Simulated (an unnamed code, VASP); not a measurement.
# SbP3 in VASP and in the unnamed code

INCAR

```
PREC     = Accurate       # precision mode
ENCUT    = 600            # plane-wave cutoff, eV
EDIFF    = 1E-6           # SCF threshold, eV
ISMEAR   = 0              # smearing method
SIGMA    = 0.1            # smearing width, eV
LREAL    = False          # projectors in reciprocal space
LASPH    = True           # aspherical terms in the spheres
NELM     = 100            # most SCF steps
ALGO     = Normal         # electronic algorithm
ISIF     = 3              # what is computed and relaxed
LWAVE    = False          # write WAVECAR
LCHARG   = False          # write CHGCAR
GGA      = PE             # functional
IBRION   = 2              # ionic algorithm
NSW      = 90             # ionic steps
EDIFFG   = -0.04          # ionic threshold
```

Contents of KPOINTS:

```
Automatic mesh
0
Gamma
  6 6 4
```

POSCAR

```
SbP3
1.0
    5.1403693700      0.0000000000      0.0000000000
   -2.5701846800      4.4516904600      0.0000000000
    0.0000000000      0.0000000000      7.3987238800
Sb P
2 6
Direct
    0.3333333300      0.6666666700      0.5000000000
    0.3333333300      0.6666666700      0.0000000000
    0.0891516600      0.7886993100      0.7500000000
    0.2113006900      0.3004523500      0.7500000000
    0.6995476500      0.9108483400      0.7500000000
    0.6995476500      0.7886993100      0.2500000000
    0.2113006900      0.9108483400      0.2500000000
    0.0891516600      0.3004523500      0.2500000000
```

Input for the unnamed code:

```yaml
crystal:
  lattice:
    - [5.14036937, 0.0, 0.0]
    - [-2.57018468, 4.45169046, 0.0]
    - [0.0, 0.0, 7.39872388]
  atoms:
    - { symbol: Sb, position: [0.33333333, 0.66666667, 0.5] }
    - { symbol: Sb, position: [0.33333333, 0.66666667, 0.0] }
    - { symbol: P, position: [0.08915166, 0.78869931, 0.75] }
    - { symbol: P, position: [0.21130069, 0.30045235, 0.75] }
    - { symbol: P, position: [0.69954765, 0.91084834, 0.75] }
    - { symbol: P, position: [0.69954765, 0.78869931, 0.25] }
    - { symbol: P, position: [0.21130069, 0.91084834, 0.25] }
    - { symbol: P, position: [0.08915166, 0.30045235, 0.25] }
basis:
  ecutwfc: 420
kpoints:
  mp_grid: { grid: [6, 6, 4] }
hamiltonian:
  xc: pbe
scf:
  occupations: { method: gaussian, width: 0.1 }
  lower_state_search: "off"
output:
  forces: true
  stress: true
  eigenvalues: true
relax:
  adjacent_minimum: "off"
  f_tol: 0.04
  max_steps: 70
  cell: { stress_tol: 0.4 }
```

Alike in both runs: task relaxation of cell and atoms; functional PBE; k mesh 6 × 6 × 4; occupations gaussian, width 0.1 eV; no spin polarisation.

|  | VASP | unnamed code |
| --- | --- | --- |
| version | VASP 6.6.1 | unnamed code |
| potentials or method | VASP PAW PBE potentials, release 64 (Sb, P), cutoff 600 eV | scalar-relativistic, plane waves, PAW |
| valence electrons in the cell | 40 | 60 |

```csv
,VASP,unnamed code,unnamed code less VASP
"gap on the k mesh at the Fermi level, each at its own relaxed structure (eV)",none,none,-
relaxed volume (Å³/atom),27.39,27.40,+0.013
relaxed cell length with the largest relative difference (Å),9.010,8.948,-0.0618
```

A gap of «none» marks a metal or a gap that the smearing closes. VASP's potentials hold 40 valence electrons a cell and the unnamed code's 60, so a difference there can come from the potentials and not from the codes.

Spin-orbit coupling is off throughout. Noted on VASP's run: the volume moved by over 15 %.

Cost of the runs:

- unnamed code: 221 s of wall time on 1 thread of an Arm Neoverse V1, started by `dft run input.yaml --threads 1 --pin off --max-ram 2560MiB --backend cpu --events-out ev --progress --plain --runs-dir out`.

Each run was timed once on a host shared with other jobs, which can slow it. The unnamed code's time covers its whole relaxation, of 14 steps. The unnamed code was a development build.
